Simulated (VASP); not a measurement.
# ZnS (a cell with a defect) in VASP: relaxation of the atoms with PBEsol

Aim: the relaxation of the atoms of ZnS (a cell with a defect) with PBEsol.

All numbers are computed with VASP 6.6.1; they aren't measurements. Logs are shortened: lines on timing, memory, paths and dates and some standing lists are left out, and cuts for length are marked.

### Step 1. The cell of the first run

The cell holds a defect, 62 atoms: a = 10.713 Å, b = 10.713 Å, c = 10.713 Å, α = 90.00°, β = 90.00°, γ = 90.00°.

### Step 2. Relaxation of the atoms, PBEsol

Input file INCAR:

```
SYSTEM = ZnS
ALGO = Normal
EDIFF = 1E-7
EDIFFG = -0.03
ENCUT = 450
GGA = PS
GGA_COMPAT = .FALSE.
IBRION = 2
ISIF = 2
ISMEAR = -1
ISYM = -1
KPAR = 1
LASPH = .TRUE.
LCHARG = .FALSE.
LREAL = Auto
LWAVE = .FALSE.
NELM = 120
NELMIN = 4
NSW = 100
PREC = Accurate
SIGMA = 0.05
```

Input file KPOINTS:

```
explicit points
1
Reciprocal
  0.25000000   0.25000000   0.25000000 1
```

Input file POSCAR:

```
ZnS
1.0
   10.7125360000      0.0000000000      0.0000000000
    0.0000000000     10.7125360000      0.0000000000
    0.0000000000      0.0000000000     10.7125360000
Zn S
31 31
Direct
    0.0012300000      0.0018970000      0.9981720000
    0.0022620000      0.0023810000      0.5010990000
    0.9979500000      0.5030210000      0.9997520000
    0.9994050000      0.5007600000      0.4995370000
    0.5029830000      0.9970460000      0.9978230000
    0.4982450000      0.9975370000      0.5013810000
    0.4997980000      0.5003800000      0.0024610000
    0.2503070000      0.2533000000      0.0008110000
    0.2546630000      0.2480630000      0.5019190000
    0.2494830000      0.7517100000      0.9981620000
    0.2491300000      0.7501590000      0.5005370000
    0.7508410000      0.2465960000      0.9958680000
    0.7470850000      0.2463480000      0.5002270000
    0.7488140000      0.7500670000      0.0010340000
    0.7490180000      0.7488000000      0.4986390000
    0.2488240000      0.9996410000      0.2469470000
    0.2522660000      0.9981320000      0.7530830000
    0.2491740000      0.5010300000      0.2484820000
    0.2504940000      0.4980870000      0.7522310000
    0.7494780000      0.9967100000      0.2480780000
    0.7495890000      0.0001920000      0.7487920000
    0.7489960000      0.5003320000      0.2471350000
    0.7493770000      0.5021270000      0.7505830000
    0.0028340000      0.2501380000      0.2484600000
    0.0005500000      0.2506500000      0.7510610000
    0.0000440000      0.7492600000      0.2510860000
    0.9989670000      0.7517210000      0.7498540000
    0.4964630000      0.2487280000      0.2489140000
    0.5009890000      0.2488880000      0.7479040000
    0.4992170000      0.7507360000      0.2486950000
    0.4978150000      0.7480500000      0.7500880000
    0.1265530000      0.1264620000      0.1248460000
    0.1253470000      0.6259920000      0.1261340000
    0.1257830000      0.6220860000      0.6235070000
    0.6251520000      0.1287960000      0.1241190000
    0.6238480000      0.1236890000      0.6247170000
    0.6252360000      0.6258830000      0.1251820000
    0.6251950000      0.6232200000      0.6253680000
    0.3738800000      0.3768970000      0.1284310000
    0.3769450000      0.3724940000      0.6266080000
    0.3782890000      0.8775280000      0.1279040000
    0.3740400000      0.8756620000      0.6211200000
    0.8752050000      0.3764740000      0.1242320000
    0.8759330000      0.3792060000      0.6252920000
    0.8744480000      0.8763320000      0.1217160000
    0.8765620000      0.8717870000      0.6255860000
    0.3750610000      0.1261070000      0.3715630000
    0.3742380000      0.1237390000      0.8767880000
    0.3779120000      0.6256420000      0.3768680000
    0.3745050000      0.6272570000      0.8755370000
    0.8760100000      0.1281060000      0.3767510000
    0.8736480000      0.1299440000      0.8759390000
    0.8757730000      0.6276240000      0.3777510000
    0.8732920000      0.6259500000      0.8734940000
    0.1245450000      0.3758170000      0.3736310000
    0.1246410000      0.3745510000      0.8744750000
    0.1233800000      0.8736650000      0.3793260000
    0.1262960000      0.8751460000      0.8763130000
    0.6244590000      0.3791130000      0.3788730000
    0.6226720000      0.3721890000      0.8766840000
    0.6286970000      0.8710120000      0.3761730000
    0.6285250000      0.8740080000      0.8765230000
```

Potentials or basis: VASP PAW PBE potentials, release 64 (Zn, S).

Started as:

```
$ cat potpaw_PBE.64/Zn/POTCAR potpaw_PBE.64/S/POTCAR > POTCAR
$ mpirun -np 8 vasp_std > vasp.out
```

OUTCAR:

```text
SYSTEM = ZnS
   EDIFF = 1E-7
   EDIFFG = -0.03
   ENCUT = 450
   GGA = PS
   IBRION = 2
   ISIF = 2
   ISMEAR = -1
   ISYM = -1
   LASPH = .TRUE.
   LREAL = Auto
   NELM = 120
   NELMIN = 4
   NSW = 100
   PREC = Accurate

 ion  position               nearest neighbor table
   1  0.001  0.002  0.998-  58 2.31  45 2.32  32 2.33  52 2.34
   2  0.002  0.002  0.501-  57 2.30  51 2.33  46 2.36
   3  0.998  0.503  1.000-  43 2.31  54 2.31  33 2.33  56 2.35
   4  0.999  0.501  0.500-  44 2.29  34 2.30  53 2.30  55 2.33
   5  0.503  0.997  0.998-  62 2.29  41 2.32  48 2.33  35 2.35
   6  0.498  0.998  0.501-  42 2.26  36 2.32  47 2.36  61 2.36
   7  0.500  0.500  0.002-  37 2.31  39 2.32  60 2.33  50 2.34
   8  0.250  0.253  0.001-  56 2.31  32 2.32  39 2.32  48 2.34
   9  0.255  0.248  0.502-  40 2.30  47 2.31  55 2.39
  10  0.249  0.752  0.998-  58 2.28  50 2.30  33 2.34  41 2.38
  11  0.249  0.750  0.501-  57 2.29  42 2.29  34 2.32  49 2.33
  12  0.751  0.247  0.996-  52 2.22  35 2.30  60 2.31  43 2.37
  13  0.747  0.246  0.500-  36 2.29  51 2.29  59 2.33  44 2.39
  14  0.749  0.750  0.001-  62 2.28  37 2.30  45 2.30  54 2.33
  15  0.749  0.749  0.499-  61 2.26  53 2.28  38 2.33  46 2.33
  16  0.249  1.000  0.247-  41 2.29  32 2.30  47 2.33  57 2.37
  17  0.252  0.998  0.753-  48 2.30  58 2.30  42 2.33
[... 31 lines left out ...]
  49  0.378  0.626  0.377-  30 2.32  11 2.33  18 2.36
  50  0.375  0.627  0.876-  31 2.29  10 2.30  19 2.33   7 2.34
  51  0.876  0.128  0.377-  13 2.29   2 2.33  24 2.33  20 2.39
  52  0.874  0.130  0.876-  12 2.22  25 2.30   1 2.34  21 2.36
  53  0.876  0.628  0.378-  15 2.28   4 2.30  26 2.30  22 2.38
  54  0.873  0.626  0.873-  23 2.29   3 2.31  27 2.32  14 2.33
  55  0.125  0.376  0.374-  24 2.30  18 2.32   4 2.33   9 2.39
  56  0.125  0.375  0.874-  25 2.30  19 2.30   8 2.31   3 2.35
  57  0.123  0.874  0.379-  11 2.29   2 2.30  26 2.33  16 2.37
  58  0.126  0.875  0.876-  10 2.28  17 2.30   1 2.31  27 2.33
  59  0.624  0.379  0.379-  13 2.33  22 2.34  28 2.40
  60  0.623  0.372  0.877-  12 2.31  29 2.31   7 2.33  23 2.37
  61  0.629  0.871  0.376-  15 2.26  20 2.32  30 2.33   6 2.36
  62  0.629  0.874  0.877-  14 2.28   5 2.29  21 2.32  31 2.37

IMPORTANT INFORMATION: All symmetrisations will be switched off!
NOSYMM: (Re-)initialisation of all symmetry stuff for point group C_1.

----------------------------------------------------------------------------------------

                                     Primitive cell

  volume of cell :    1229.3538

  direct lattice vectors                    reciprocal lattice vectors
    10.712536000  0.000000000  0.000000000     0.093348578  0.000000000  0.000000000
     0.000000000 10.712536000  0.000000000     0.000000000  0.093348578  0.000000000
     0.000000000  0.000000000 10.712536000     0.000000000  0.000000000  0.093348578

  length of vectors
    10.712536000 10.712536000 10.712536000     0.093348578  0.093348578  0.093348578

  position of ions in fractional coordinates (direct lattice)
     0.001230000  0.001897000  0.998172000
     0.002262000  0.002381000  0.501099000
     0.997950000  0.503021000  0.999752000
     0.999405000  0.500760000  0.499537000
     0.502983000  0.997046000  0.997823000
     0.498245000  0.997537000  0.501381000
[... 54 lines left out ...]
     0.628697000  0.871012000  0.376173000
     0.628525000  0.874008000  0.876523000

  ion indices of the primitive-cell ions
   primitive index   ion index
                 1           1
                 2           2
                 3           3
                 4           4
                 5           5
                 6           6
[... 54 lines left out ...]
                61          61
                62          62

----------------------------------------------------------------------------------------

 KPOINTS: explicit points

Read explicit list of k-points.

 Found      1 k-points:

 Following reciprocal coordinates:
            Coordinates               Weight
  0.250000  0.250000  0.250000      1.000000
   k-points           NKPTS =      1   k-points in BZ     NKDIM =      1   number of bands    NBANDS=    336
   number of dos      NEDOS =    301   number of ions     NIONS =     62
   total plane-waves  NPLWV = 512000
   dimension x,y,z NGX =    80 NGY =   80 NGZ =   80
   dimension x,y,z NGXF=   160 NGYF=  160 NGZF=  160
   ions per type =              31  31
   NGX,Y,Z   is equivalent  to a cutoff of  12.42, 12.42, 12.42 a.u.
   NGXF,Y,Z  is equivalent  to a cutoff of  24.83, 24.83, 24.83 a.u.
 SYSTEM =  ZnS
   PREC   = accura    normal or accurate (medium, high low for compatibility)
   ISTART =      0    job   : 0-new  1-cont  2-samecut
   ICHARG =      2    charge: 1-file 2-atom 10-const
   ISPIN  =      1    spin polarized calculation?
   LNONCOLLINEAR =      F non collinear calculations
   LSORBIT =      F    spin-orbit coupling
   LASPH  =      T    aspherical Exc in radial PAW
   ENCUT  =  450.0 eV  33.07 Ry    5.75 a.u.  18.53 18.53 18.53*2*pi/ulx,y,z
   NELM   =    120;   NELMIN=  4; NELMDL= -5     # of ELM steps
   EDIFF  = 0.1E-06   stopping-criterion for ELM
   LREAL  =      T    real-space projection
   EDIFFG = -.3E-01   stopping-criterion for IOM
   NSW    =    100    number of steps for IOM
   IBRION =      2    ionic relax: 0-MD 1-quasi-New 2-CG
   NFREE  =      1    steps in history (QN), initial steepest desc. (CG)
   ISIF   =      2    stress and relaxation
   ISYM   =     -1    0-nonsym 1-usesym 2-fastsym
   POTIM  = 0.5000    time-step for ionic-motion
   TEBEG  =    0.0;   TEEND  =   0.0 temperature during run
   PSTRESS=    0.0 pullay stress
   NELECT =     558.0000    total number of electrons
   NUPDOWN=      -1.0000    fix difference up-down
   EMIN   =  10.00;   EMAX   =-10.00  energy-range for DOS
   EFERMI =   0.00;   METHOD = LEGACY
   ISMEAR =    -1;   SIGMA  =   0.05  broadening in eV -4-tet -1-fermi 0-gaus
   EFERMI_NEDOS =   21; number of points for ismear=-14 and -15
   IALGO  =     38    algorithm
   IMIX   =      4    mixing-type and parameters
     AMIX     =   0.40;   BMIX     =  1.00
     AMIX_MAG =   1.60;   BMIX_MAG =  1.00
  volume/ion in A,a.u.               =      19.83       133.81
  Fermi-wavevector in a.u.,A,eV,Ry     =   1.258135  2.377531 21.536715  1.582904
  Thomas-Fermi vector in A             =   2.391760
   LORBIT       =      0    0 simple, 1 ext, 2 COOP (PROOUT), +10 PAW based schemes
   GGA     = PS    functional components
   LHFCALC =     F    Hartree Fock is set to
   AEXX    =    0.0000 exact exchange contribution
   IVDW    =     0    specifies the selected vdW correction
   LEPSILON=     F    determine dielectric tensor
   LRPA    =     F    only Hartree local field effects (RPA)
 conjugate gradient relaxation of ions
 non-spin polarized calculation
  energy-cutoff  :      450.00
  volume of cell :     1229.35
 maximum number of plane-waves:     26661
 NGX is ok and might be reduce to    80

--------------------------------------- Ionic step        1  -------------------------------------------

 number of electron     558.0000162 magnetization

 Free energy of the ion-electron system (eV)
  ---------------------------------------------------
  ext. energy  EPLUGINS =         0.00000000
  ---------------------------------------------------
  free energy    TOTEN  =      -229.29538767 eV

  energy without entropy =     -229.22001122  energy(sigma->0) =     -229.25769944

------------------------ aborting loop because EDIFF is reached ----------------------------------------

  FORCE on cell =-STRESS in cart. coord.  units (eV):
  Direction    XX          YY          ZZ          XY          YZ          ZX
  --------------------------------------------------------------------------------------
  -------------------------------------------------------------------------------------
  Total       -3.6581049     -4.1589181     -2.0737667     -5.0400413     -3.6895932     -3.6068627
  in kB       -4.7674907     -5.4201845     -2.7026736     -6.5685240     -4.8085284     -4.7007084
  external PRESSURE =      -4.2967829 kB  Pullay stress =       0.0000000 kB
[... 269 lines left out ...]
  FREE ENERGIE OF THE ION-ELECTRON SYSTEM (eV)
  ---------------------------------------------------
  free  energy   TOTEN  =      -230.4785658449 eV

  energy  without entropy=     -230.4778305758  energy(sigma->0) =     -230.47819821

[... ionic steps 4 to 21 ...]

--------------------------------------- Ionic step       22  -------------------------------------------

 number of electron     558.0000034 magnetization

------------------------ aborting loop because EDIFF is reached ----------------------------------------
[... 187 lines left out ...]
--------------------------------------- Ionic step       24  -------------------------------------------

 number of electron     558.0000048 magnetization

 Free energy of the ion-electron system (eV)
  ---------------------------------------------------
  ext. energy  EPLUGINS =         0.00000000
  ---------------------------------------------------
  free energy    TOTEN  =      -231.64222649 eV

  energy without entropy =     -231.64222649  energy(sigma->0) =     -231.64222649

 E-fermi :   3.3408     XC(G=0):  -9.7740

 val. band max:        2.0855200051   @ k =   0.2500   0.2500   0.2500
 cond. band min:       4.6351755926   @ k =   0.2500   0.2500   0.2500
 fundamental gap:      2.5496555875
 Fermi energy:         3.3408045574

 k-point     1 :       0.2500    0.2500    0.2500
  band No.  band energies     occupation
      1     -11.2416      2.00000
      2     -10.9815      2.00000
      3     -10.9624      2.00000
      4     -10.8938      2.00000
      5     -10.7372      2.00000
      6     -10.7067      2.00000
[... 283 lines left out ...]
    290       5.9540      0.00000
    291       6.0086      0.00000
 [bands above 291 left out]

------------------------ aborting loop because EDIFF is reached ----------------------------------------

  FORCE on cell =-STRESS in cart. coord.  units (eV):
  Direction    XX          YY          ZZ          XY          YZ          ZX
  --------------------------------------------------------------------------------------
  -------------------------------------------------------------------------------------
  Total        2.7980830      2.8012049      3.8797701     -2.3354867     -2.0195081     -1.9884679
  in kB        3.6466518      3.6507204      5.0563798     -3.0437649     -2.6319601     -2.5915064
  external PRESSURE =       4.1179173 kB  Pullay stress =       0.0000000 kB
[... 77 lines left out ...]
  FREE ENERGIE OF THE ION-ELECTRON SYSTEM (eV)
  ---------------------------------------------------
  free  energy   TOTEN  =      -231.6422264924 eV

  energy  without entropy=     -231.6422264924  energy(sigma->0) =     -231.64222649

 reached required accuracy - stopping structural energy minimisation
```

Run time: 51 min. Hardware: 8 MPI ranks of Intel Xeon Platinum 8488C (Sapphire Rapids), shared host; peak memory 0.36 GiB.

Results:

| Item | Value |
| --- | --- |
| Free energy | -231.6422 eV |
| Energy gained by relaxing | 37.9 meV/atom |
| Ionic steps | 24 |
| Pressure after relaxing | 0.4 GPa |
| Largest force after relaxing | 0.023 eV/Å |
| Band gap on the k mesh | 2.55 eV |

Forces in eV/Å, atoms in the order of the input:
```
Zn  -0.006 -0.005  0.005
Zn   0.003  0.001 -0.005
Zn   0.003 -0.003 -0.005
Zn  -0.002  0.003 -0.003
Zn  -0.005 -0.001 -0.004
Zn   0.005  0.000 -0.001
Zn   0.003  0.003 -0.002
Zn   0.003  0.002 -0.002
Zn   0.010  0.013  0.016
Zn  -0.001 -0.001 -0.002
Zn  -0.002 -0.005 -0.005
Zn   0.001  0.000  0.000
Zn  -0.005 -0.004 -0.006
Zn   0.001  0.000  0.000
Zn   0.004  0.000 -0.007
Zn   0.004 -0.001  0.001
Zn  -0.002  0.002  0.004
Zn  -0.004  0.004 -0.005
Zn   0.007  0.003  0.008
Zn   0.000 -0.008 -0.005
Zn  -0.007  0.000  0.004
Zn   0.005  0.003 -0.009
Zn  -0.001 -0.002  0.002
Zn  -0.002  0.002  0.001
Zn   0.003 -0.004  0.003
Zn  -0.004 -0.002 -0.006
Zn  -0.005 -0.005  0.008
Zn   0.002 -0.004 -0.005
Zn   0.002  0.005  0.004
Zn   0.004  0.004 -0.011
Zn   0.001 -0.005  0.002
S    0.002  0.002  0.004
S   -0.003  0.000  0.001
S    0.001  0.002  0.002
S   -0.001 -0.001 -0.001
S    0.002 -0.001  0.002
S    0.001  0.004  0.006
S    0.003  0.005  0.006
S    0.003 -0.001 -0.004
S   -0.002  0.001  0.003
S    0.000  0.009  0.000
S   -0.001  0.000 -0.004
S    0.003 -0.003  0.002
S   -0.002  0.003 -0.005
S   -0.011 -0.003  0.001
S    0.002 -0.004  0.013
S    0.004 -0.009 -0.003
S   -0.007  0.001 -0.005
S    0.000 -0.003 -0.002
S    0.001  0.006  0.010
S    0.009  0.007 -0.001
S   -0.003 -0.008 -0.005
S   -0.006  0.000 -0.002
S   -0.007  0.000  0.005
S   -0.008  0.003  0.000
S    0.006 -0.004 -0.004
S    0.002  0.007  0.001
S   -0.005 -0.002 -0.007
S   -0.003  0.001 -0.003
S    0.006  0.004  0.015
S   -0.002 -0.003 -0.008
S   -0.004 -0.008  0.011
```

Stress tensor (GPa, compression positive):
```
 0.36 -0.30 -0.26
-0.30  0.37 -0.26
-0.26 -0.26  0.51
```

The path:
| step | energy change (eV) | largest force (eV/Å) | pressure (GPa) |
| --- | --- | --- | --- |
| 1 | 0.0000 | 1.2898 | -0.43 |
| 2 | -0.9120 | 1.1033 | -0.30 |
| 3 | -1.1832 | 0.9589 | -0.01 |
| 4 | -1.4588 | 0.7838 | 0.13 |
| 5 | -1.7037 | 0.6835 | 0.42 |
| 6 | -1.9601 | 0.4674 | 0.39 |
| 7 | -2.1564 | 0.4476 | 0.37 |
| 8 | -2.2619 | 0.2319 | 0.40 |
| 9 | -2.2753 | 0.3002 | 0.43 |
| 10 | -2.3109 | 0.1847 | 0.45 |
| 11 | -2.3132 | 0.2993 | 0.46 |
| 12 | -2.3270 | 0.1021 | 0.45 |
| 13 | -2.3280 | 0.1759 | 0.45 |
| 14 | -2.3363 | 0.0747 | 0.44 |
| 15 | -2.3374 | 0.0912 | 0.43 |
| 16 | -2.3411 | 0.0470 | 0.43 |
| 17 | -2.3414 | 0.0663 | 0.43 |
| 18 | -2.3436 | 0.0344 | 0.43 |
| 19 | -2.3440 | 0.0468 | 0.42 |
| 20 | -2.3454 | 0.0338 | 0.41 |
| 21 | -2.3455 | 0.0434 | 0.41 |
| 22 | -2.3462 | 0.0473 | 0.41 |
| 23 | -2.3462 | 0.0460 | 0.41 |
| 24 | -2.3468 | 0.0232 | 0.41 |

Final structure:
```
Zn S
1.0
    10.71254    0.00000    0.00000
     0.00000   10.71254    0.00000
     0.00000    0.00000   10.71254
Zn S
31 31
Direct
  0.00084 0.00084 0.00308
  0.96803 0.96810 0.46888
  0.99794 0.50312 0.00301
  0.00120 0.50315 0.49935
  0.50312 0.99800 0.00302
  0.50309 0.00125 0.49936
  0.50113 0.50115 0.99998
  0.25147 0.25158 0.00452
  0.28745 0.28741 0.47362
  0.25237 0.74790 0.00225
  0.25541 0.74111 0.49497
  0.74789 0.25236 0.00223
  0.74102 0.25549 0.49503
  0.74880 0.74885 0.00026
  0.74088 0.74096 0.50474
  0.25143 0.00130 0.24830
  0.28368 0.96883 0.78051
  0.25684 0.50950 0.25229
  0.25346 0.49965 0.74680
  0.74775 0.99948 0.24923
  0.74594 0.00048 0.74887
  0.74388 0.49572 0.25591
  0.74147 0.50864 0.74343
  0.00127 0.25148 0.24834
  0.96873 0.28376 0.78049
  0.99944 0.74777 0.24923
  0.00043 0.74594 0.74882
  0.50948 0.25692 0.25227
  0.49962 0.25350 0.74692
  0.49568 0.74391 0.25598
  0.50854 0.74159 0.74341
  0.12522 0.12527 0.12515
  0.12504 0.62551 0.12470
  0.12586 0.62505 0.62475
  0.62549 0.12506 0.12473
  0.62500 0.12592 0.62480
  0.62524 0.62526 0.12583
  0.61404 0.61409 0.61395
  0.37606 0.37615 0.12596
  0.38095 0.38092 0.62874
  0.37581 0.87443 0.12601
  0.37677 0.87262 0.62131
  0.87445 0.37584 0.12598
  0.87256 0.37682 0.62130
  0.87502 0.87498 0.12460
  0.87189 0.87198 0.62710
  0.37728 0.12508 0.37242
  0.37793 0.12722 0.87865
  0.38205 0.61827 0.38174
  0.37548 0.62621 0.87409
  0.87338 0.12812 0.37398
  0.87363 0.12276 0.87580
  0.87417 0.62547 0.37478
  0.87375 0.62417 0.87370
  0.12507 0.37729 0.37245
  0.12713 0.37795 0.87857
  0.12809 0.87347 0.37395
  0.12271 0.87360 0.87582
  0.61824 0.38213 0.38172
  0.62621 0.37547 0.87408
  0.62543 0.87421 0.37483
  0.62417 0.87381 0.87366
```

Caveat: the PAW data sets were made with another functional, which shifts forces and pressure a little.
